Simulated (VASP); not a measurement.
# LiCl (Fm-3m) in VASP: settings compared

The runs below take LiCl through single point, relaxation of cell and atoms, with r2SCAN, RPBE.

All numbers are computed with VASP 6.6.1; they aren't measurements. Logs are shortened: lines on timing, memory, paths and dates and some standing lists are left out, and cuts for length are marked.

## (1) The cell of the first run

The structure is cubic, space group Fm-3m (No. 225). The conventional cell has a = 5.112 Å, b = 5.112 Å, c = 5.112 Å, α = 90.00°, β = 90.00°, γ = 90.00°. Cl (site symmetry m-3m) has 6 Li at 2.56 Å within 3.4 Å. Li (site symmetry m-3m) has 6 Cl at 2.56 Å within 3.4 Å.

## (2) Single point, r2SCAN

Input file POSCAR:

```
LiCl
1.0
    0.0000000000      2.5561873960      2.5561873960
    2.5561873960      0.0000000000      2.5561873960
    2.5561873960      2.5561873960      0.0000000000
Cl Li
1 1
Direct
    0.5000000000      0.5000000000      0.5000000000
    0.0000000000      0.0000000000      0.0000000000
```

Input file INCAR.step1:

```
PREC     = Accurate       # precision mode
ENCUT    = 830            # plane-wave cutoff, eV
ISMEAR   = 1              # smearing method
SIGMA    = 0.005          # smearing width, eV
LREAL    = False          # projectors in reciprocal space
LASPH    = True           # aspherical terms in the spheres
NELM     = 120            # most SCF steps
NBANDS   = 12             # bands
GGA      = PE             # functional
ALGO     = Normal         # electronic algorithm
EDIFF    = 1E-5           # SCF threshold, eV
LWAVE    = True           # write WAVECAR
LCHARG   = False          # write CHGCAR
GGA_COMPAT= False
```

Input file INCAR.step2:

```
PREC     = Accurate       # precision mode
ENCUT    = 830            # plane-wave cutoff, eV
EDIFF    = 1E-6           # SCF threshold, eV
ISMEAR   = 1              # smearing method
SIGMA    = 0.005          # smearing width, eV
LREAL    = False          # projectors in reciprocal space
LASPH    = True           # aspherical terms in the spheres
NELM     = 120            # most SCF steps
ALGO     = Normal         # electronic algorithm
ISIF     = 2              # what is computed and relaxed
LWAVE    = False          # write WAVECAR
LCHARG   = True           # write CHGCAR
METAGGA  = R2SCAN         # meta-GGA
LMIXTAU  = True         
LELF     = True           # ELF
LVHAR    = True         
NBANDS   = 12             # bands
ISTART   = 1            
GGA_COMPAT= False
```

Input file KPOINTS:

```
regular mesh
0
Gamma
  6 6 6
```

Potentials or basis: VASP PAW PBE potentials, release 64 (Cl, Li_sv).

Run with:

```bash
$ cat potpaw_PBE.64/Cl/POTCAR potpaw_PBE.64/Li_sv/POTCAR > POTCAR
$ cp INCAR.step1 INCAR
$ mpirun -np 1 vasp_std > vasp.out
$ cp INCAR.step2 INCAR
$ mpirun -np 1 vasp_std > vasp.out
```

OUTCAR:

```text
PREC = Accurate
   ENCUT = 830
   EDIFF = 1E-6
   ISMEAR = 1
   LREAL = False
   LASPH = True
   NELM = 120
   ISIF = 2
   METAGGA = R2SCAN
   ISTART = 1

 ion  position               nearest neighbor table
   1  0.500  0.500  0.500-   2 2.56   2 2.56   2 2.56   2 2.56   2 2.56   2 2.56
   2  0.000  0.000  0.000-   1 2.56   1 2.56   1 2.56   1 2.56   1 2.56   1 2.56

  LATTYP: Found a face centered cubic cell.
 ALAT       =     5.1123747920

  Lattice vectors:

 A1 = (   0.0000000000,   2.5561873960,   2.5561873960)
 A2 = (   2.5561873960,   0.0000000000,   2.5561873960)
 A3 = (   2.5561873960,   2.5561873960,   0.0000000000)

Analysis of symmetry for initial positions (statically):
=====================================================================
 Subroutine PRICEL returns:
 Original cell was already a primitive cell.

 Routine SETGRP: Setting up the symmetry group for a
 face centered cubic supercell.

 Subroutine GETGRP returns: Found 48 space group operations
 (whereof 48 operations were pure point group operations)
 out of a pool of 48 trial point group operations.

The static configuration has the point symmetry O_h .

Analysis of symmetry for dynamics (positions and initial velocities):
=====================================================================
 Subroutine PRICEL returns:
 Original cell was already a primitive cell.

 Routine SETGRP: Setting up the symmetry group for a
 face centered cubic supercell.

 Subroutine GETGRP returns: Found 48 space group operations
 (whereof 48 operations were pure point group operations)
 out of a pool of 48 trial point group operations.

The dynamic configuration has the point symmetry O_h .

 Subroutine INISYM returns: Found 48 space group operations
 (whereof 48 operations are pure point group operations),
 and found     1 'primitive' translations

----------------------------------------------------------------------------------------

                                     Primitive cell

  volume of cell :      33.4047

  direct lattice vectors                    reciprocal lattice vectors
     0.000000000  2.556187396  2.556187396    -0.195603812  0.195603812  0.195603812
     2.556187396  0.000000000  2.556187396     0.195603812 -0.195603812  0.195603812
     2.556187396  2.556187396  0.000000000     0.195603812  0.195603812 -0.195603812

  length of vectors
     3.614994883  3.614994883  3.614994883     0.338795741  0.338795741  0.338795741

  position of ions in fractional coordinates (direct lattice)
     0.500000000  0.500000000  0.500000000
     0.000000000  0.000000000  0.000000000

  ion indices of the primitive-cell ions
   primitive index   ion index
                 1           1
                 2           2

----------------------------------------------------------------------------------------

 KPOINTS: regular mesh

Automatic generation of k-mesh.
 Grid dimensions read from file:
 generate k-points for:    6    6    6

 Generating k-lattice:

  Cartesian coordinates                     Fractional coordinates (reciprocal lattice)
    -0.032600635  0.032600635  0.032600635     0.166666667  0.000000000  0.000000000
     0.032600635 -0.032600635  0.032600635     0.000000000  0.166666667  0.000000000
     0.032600635  0.032600635 -0.032600635     0.000000000  0.000000000  0.166666667

  Length of vectors
     0.056465957  0.056465957  0.056465957

  Shift w.r.t. Gamma in fractional coordinates (k-lattice)
     0.000000000  0.000000000  0.000000000

 Subroutine IBZKPT returns following result:
 ===========================================

 Found     16 irreducible k-points:

 Following reciprocal coordinates:
            Coordinates               Weight
  0.000000  0.000000  0.000000      1.000000
  0.166667  0.000000  0.000000      8.000000
  0.333333  0.000000  0.000000      8.000000
  0.500000  0.000000  0.000000      4.000000
  0.166667  0.166667  0.000000      6.000000
  0.333333  0.166667  0.000000     24.000000
[... 8 lines left out ...]
 -0.333333  0.333333  0.166667     24.000000
 -0.333333  0.500000  0.166667     12.000000
   k-points           NKPTS =     16   k-points in BZ     NKDIM =     16   number of bands    NBANDS=     12
   number of dos      NEDOS =    301   number of ions     NIONS =      2
   total plane-waves  NPLWV =  46656
   dimension x,y,z NGX =    36 NGY =   36 NGZ =   36
   dimension x,y,z NGXF=    72 NGYF=   72 NGZF=   72
   ions per type =               1   1
   NGX,Y,Z   is equivalent  to a cutoff of  16.56, 16.56, 16.56 a.u.
   NGXF,Y,Z  is equivalent  to a cutoff of  33.11, 33.11, 33.11 a.u.
 SYSTEM =  unknown system
   PREC   = accura    normal or accurate (medium, high low for compatibility)
   ISTART =      1    job   : 0-new  1-cont  2-samecut
   ICHARG =      0    charge: 1-file 2-atom 10-const
   ISPIN  =      1    spin polarized calculation?
   LNONCOLLINEAR =      F non collinear calculations
   LSORBIT =      F    spin-orbit coupling
   LASPH  =      T    aspherical Exc in radial PAW
   ENCUT  =  830.0 eV  61.00 Ry    7.81 a.u.   8.49  8.49  8.49*2*pi/ulx,y,z
   NELM   =    120;   NELMIN=  2; NELMDL=  0     # of ELM steps
   EDIFF  = 0.1E-05   stopping-criterion for ELM
   LREAL  =      F    real-space projection
   EDIFFG = 0.1E-04   stopping-criterion for IOM
   NSW    =      0    number of steps for IOM
   IBRION =     -1    ionic relax: 0-MD 1-quasi-New 2-CG
   NFREE  =      0    steps in history (QN), initial steepest desc. (CG)
   ISIF   =      2    stress and relaxation
   ISYM   =      2    0-nonsym 1-usesym 2-fastsym
   POTIM  = 0.5000    time-step for ionic-motion
   TEBEG  =    0.0;   TEEND  =   0.0 temperature during run
   PSTRESS=    0.0 pullay stress
   NELECT =      10.0000    total number of electrons
   NUPDOWN=      -1.0000    fix difference up-down
   EMIN   =  10.00;   EMAX   =-10.00  energy-range for DOS
   EFERMI =   0.00;   METHOD = LEGACY
   ISMEAR =     1;   SIGMA  =   0.01  broadening in eV -4-tet -1-fermi 0-gaus
   EFERMI_NEDOS =   21; number of points for ismear=-14 and -15
   IALGO  =     38    algorithm
   IMIX   =      4    mixing-type and parameters
     AMIX     =   0.40;   BMIX     =  1.00
     AMIX_MAG =   1.60;   BMIX_MAG =  1.00
  volume/ion in A,a.u.               =      16.70       112.71
  Fermi-wavevector in a.u.,A,eV,Ry     =   1.095146  2.069526 16.318085  1.199345
  Thomas-Fermi vector in A             =   2.231464
   LORBIT       =      0    0 simple, 1 ext, 2 COOP (PROOUT), +10 PAW based schemes
   METAGGA = R2SCAN    functional components
   LHFCALC =     F    Hartree Fock is set to
   AEXX    =    0.0000 exact exchange contribution
   IVDW    =     0    specifies the selected vdW correction
   LEPSILON=     F    determine dielectric tensor
   LRPA    =     F    only Hartree local field effects (RPA)
 non-spin polarized calculation
 Methfessel and Paxton  Order N= 1 SIGMA  =   0.01
  energy-cutoff  :      830.00
  volume of cell :       33.40
 maximum number of plane-waves:      1837
 NGX is ok and might be reduce to    36

 number of electron      10.0000002 magnetization

 Free energy of the ion-electron system (eV)
  ---------------------------------------------------
  ext. energy  EPLUGINS =         0.00000000
  ---------------------------------------------------
  free energy    TOTEN  =       -12.58825974 eV

  energy without entropy =      -12.58825974  energy(sigma->0) =      -12.58825974

 E-fermi :   0.3818     XC(G=0):  -9.2087

 val. band max:        0.2631565316   @ k =   0.0000   0.0000   0.0000
 cond. band min:       7.6206063220   @ k =   0.0000   0.0000   0.0000
 fundamental gap:      7.3574497904
 Fermi energy:         0.3817644651

 k-point     1 :       0.0000    0.0000    0.0000
  band No.  band energies     occupation
      1     -44.5259      2.00000
      2     -13.7561      2.00000
      3       0.2632      2.00000
      4       0.2632      2.00000
      5       0.2632      2.00000
      6       7.6206      0.00000
      7      12.9358      0.00000
      8      12.9358      0.00000
      9      12.9358      0.00000
     10      15.6705      0.00000
     11      15.6705      0.00000
     12      16.1743      0.00000

 k-point     2 :       0.1667    0.0000    0.0000
  band No.  band energies     occupation
      1     -44.5252      2.00000
      2     -13.6194      2.00000
      3      -0.6018      2.00000
      4       0.1883      2.00000
      5       0.1883      2.00000
      6       8.2795      0.00000
      7      11.9966      0.00000
      8      12.6224      0.00000
      9      12.6224      0.00000
     10      14.3065      0.00000
     11      14.3065      0.00000
     12      16.7817      0.00000

 k-point     3 :       0.3333    0.0000    0.0000
  band No.  band energies     occupation
      1     -44.5238      2.00000
      2     -13.3222      2.00000
      3      -2.0043      2.00000
      4       0.0497      2.00000
      5       0.0497      2.00000
      6       8.1646      0.00000
      7      11.1385      0.00000
      8      11.1385      0.00000
      9      13.0888      0.00000
     10      16.2348      0.00000
     11      16.2348      0.00000
     12      17.5937      0.00000

 k-point     4 :       0.5000    0.0000    0.0000
  band No.  band energies     occupation
      1     -44.5232      2.00000
      2     -13.1593      2.00000
      3      -2.6204      2.00000
      4      -0.0146      2.00000
      5      -0.0146      2.00000
      6       7.8107      0.00000
      7      10.5761      0.00000
      8      10.5761      0.00000
      9      14.5779      0.00000
     10      18.3321      0.00000
     11      18.3321      0.00000
     12      18.4527      0.00000

 k-point     5 :       0.1667    0.1667    0.0000
  band No.  band energies     occupation
      1     -44.5250      2.00000
      2     -13.5711      2.00000
      3      -0.5223      2.00000
      4      -0.0543      2.00000
      5      -0.0543      2.00000
      6       8.8201      0.00000
      7      11.4200      0.00000
      8      11.8830      0.00000
      9      13.2878      0.00000
     10      13.2878      0.00000
     11      16.1392      0.00000
     12      17.6845      0.00000
[... 108 lines left out ...]
      1     -44.5223      2.00000
      2     -12.9007      2.00000
      3      -2.7168      2.00000
      4      -0.8795      2.00000
      5      -0.8795      2.00000
      6       9.0499      0.00000
      7       9.1788      0.00000
      8      13.9262      0.00000
      9      15.7567      0.00000
     10      15.7567      0.00000
     11      18.1306      0.00000
     12      19.8168      0.00000

 k-point    14 :       0.5000    0.3333    0.1667
  band No.  band energies     occupation
      1     -44.5230      2.00000
      2     -13.0946      2.00000
      3      -2.0232      2.00000
      4      -1.1396      2.00000
      5      -0.3863      2.00000
      6      10.2358      0.00000
      7      10.5107      0.00000
      8      10.6967      0.00000
      9      13.1905      0.00000
     10      15.3509      0.00000
     11      19.1165      0.00000
     12      19.8490      0.00000

 k-point    15 :      -0.3333    0.3333    0.1667
  band No.  band energies     occupation
      1     -44.5225      2.00000
      2     -12.9751      2.00000
      3      -2.1666      2.00000
      4      -1.5191      2.00000
      5      -0.5497      2.00000
      6      10.0284      0.00000
      7      10.4961      0.00000
      8      12.1532      0.00000
      9      12.3934      0.00000
     10      16.5282      0.00000
     11      17.5914      0.00000
     12      19.7369      0.00000

 k-point    16 :      -0.3333    0.5000    0.1667
  band No.  band energies     occupation
      1     -44.5223      2.00000
      2     -12.9078      2.00000
      3      -2.3408      2.00000
      4      -1.4425      2.00000
      5      -0.8388      2.00000
      6       9.9237      0.00000
      7      10.3903      0.00000
      8      12.6347      0.00000
      9      12.7064      0.00000
     10      16.5522      0.00000
     11      18.6917      0.00000
     12      19.8518      0.00000

------------------------ aborting loop because EDIFF is reached ----------------------------------------

  FORCE on cell =-STRESS in cart. coord.  units (eV):
  Direction    XX          YY          ZZ          XY          YZ          ZX
  --------------------------------------------------------------------------------------
  -------------------------------------------------------------------------------------
  Total       -0.0998202     -0.0998202     -0.0998202      0.0000000      0.0000000      0.0000000
  in kB       -4.7876344     -4.7876344     -4.7876344      0.0000000      0.0000000      0.0000000
  external PRESSURE =      -4.7876344 kB  Pullay stress =       0.0000000 kB

 VOLUME and BASIS-vectors are now :
 -----------------------------------------------------------------------------
  energy-cutoff  :      830.00
  volume of cell :       33.40
      direct lattice vectors                 reciprocal lattice vectors
     0.000000000  2.556187396  2.556187396    -0.195603812  0.195603812  0.195603812
     2.556187396  0.000000000  2.556187396     0.195603812 -0.195603812  0.195603812
     2.556187396  2.556187396  0.000000000     0.195603812  0.195603812 -0.195603812

 POSITION                                       TOTAL-FORCE (eV/Angst)
 -----------------------------------------------------------------------------------
      2.55619      2.55619      2.55619        -0.000000      0.000000      0.000000
      0.00000      0.00000      0.00000         0.000000     -0.000000     -0.000000
 -----------------------------------------------------------------------------------
    total drift:                                0.000000      0.000000      0.000000

  FREE ENERGIE OF THE ION-ELECTRON SYSTEM (eV)
  ---------------------------------------------------
  free  energy   TOTEN  =       -12.5882597401 eV

  energy  without entropy=      -12.5882597401  energy(sigma->0) =      -12.58825974
```

Wall time 42 s (1 thread of Intel Xeon 8481C, shared host); peak memory 0.21 GiB.

Results:

```yaml
Free_energy: -12.5883 eV
Pressure: -0.5 GPa
Band_gap_on_the_k_mesh: 7.36 eV
```

Caveat: the PAW data sets were made with another functional, which shifts forces and pressure a little. A k mesh can miss the band edges.

## (3) Single point, RPBE

This run uses another cell than the first one, of 18.18 Å³/atom.

Input file INCAR:

```
PREC = Accurate ; ENCUT = 750
EDIFF = 1E-6 ; ISMEAR = 1
SIGMA = 0.01 ; LREAL = False
LASPH = True ; NELM = 120
ALGO = Normal ; ISIF = 2
LWAVE = False ; LCHARG = False
GGA = RP ; NBANDS = 12
GGA_COMPAT = False
```

KPOINTS is that of step 2.

Input file POSCAR:

```
LiCl
1.0
    0.0000000000      2.6292508793      2.6292508793
    2.6292508793      0.0000000000      2.6292508793
    2.6292508793      2.6292508793      0.0000000000
Cl Li
1 1
Direct
    0.5000000000      0.5000000000      0.5000000000
    0.0000000000      0.0000000000      0.0000000000
```

Potentials or basis: VASP PAW PBE potentials, release 64 (Cl, Li_sv).

Run with:

```bash
$ cat potpaw_PBE.64/Cl/POTCAR potpaw_PBE.64/Li_sv/POTCAR > POTCAR
$ mpirun -np 1 vasp_std > vasp.out
```

Wall time 6.9 s (1 thread of Intel Xeon 8481C, shared host); peak memory 0.19 GiB.

Results (log left out):

```yaml
Free_energy: -7.0231 eV
Pressure: -0.2 GPa
Band_gap_on_the_k_mesh: 6.20 eV
```

Levels at points of the mesh, in eV from the valence-band top:
```
           k point  band 1  band 2  band 3  band 4  band 5  band 6  band 7  band 8  band 9  band 10
(0.00, 0.00, 0.00)  -43.93  -13.14    0.00    0.00    0.00    6.20   11.98   11.98   11.98    14.35
(0.50, 0.00, 0.00)  -43.93  -12.67   -2.47   -0.22   -0.22    6.91    9.62    9.62   12.46    16.67
(0.50, 0.50, 0.00)  -43.93  -12.48   -2.51   -0.95   -0.95    7.89    8.58   12.07   13.81    13.81
```

Caveat: the PAW data sets were made with another functional, which shifts forces and pressure a little.

(Continued in part 2 of 2.)
